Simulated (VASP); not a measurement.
Set up this calculation in VASP 6.6.1, as the native input.

| Item | Value |
| --- | --- |
| Task | single point |
| Functional | BLYP |
| Potentials or basis | VASP PAW PBE potentials, release 64 (In_d) |
| Cutoff | 500 eV |
| k mesh | 11 × 11 × 9 |
| Occupations | fermi-dirac, width 0.1 eV |
| Spin | no spin polarisation |
| Dipole correction | no |
| Further INCAR settings | ALGO = Normal; EDIFF = 1e-06; NBANDS = 20 |

The structure of In lies in POSCAR:

```
In
1.0
   -3.2804349074      3.7342889975      1.5875083272
    3.7342889975     -3.2804349074      1.5875083272
    2.6504314398      2.6504314398     -0.7562737300
In
2
Direct
    0.0067000097      0.9932999903      0.0000000000
    0.7432999903      0.2567000097      0.5000000000
```

The input as run:

INCAR

```
SYSTEM = In
  PREC = Accurate
  ENCUT = 500
  EDIFF = 1E-6
  ISMEAR = -1
  SIGMA = 0.1
  LREAL = .FALSE.
  LASPH = .TRUE.
  NELM = 120
  ALGO = Normal
  ISIF = 2
  LWAVE = .FALSE.
  LCHARG = .TRUE.
  GGA = B5
  ALDAX = 1.0
  AGGAX = 1.0
  AGGAC = 1.0
  ALDAC = 0.0
  LELF = .TRUE.
  LVHAR = .TRUE.
  NBANDS = 20
  GGA_COMPAT = .FALSE.
```

KPOINTS

```
Automatic mesh
0
G
  11 11 9
  0 0 0
```

Potentials or basis: VASP PAW PBE potentials, release 64 (In_d).

Run with:

```bash
$ cat potpaw_PBE.64/In_d/POTCAR > POTCAR
$ mpirun -np 1 vasp_std > vasp.out
```

It gave:

```
Pressure               : 1.0 GPa
Largest force          : 0.007 eV/Å
Band gap on the k mesh : zero (bands 13 and 14 overlap by 5.95 eV)
```

Caveat: the PAW data sets were made with another functional, which shifts forces and pressure a little; spin-orbit coupling is left out, which moves the levels of the heavy elements.

Run time: 6.5 min on 1 thread of Oxide Virtual Turin-like Processor, on a shared host, peak memory 0.37 GiB.
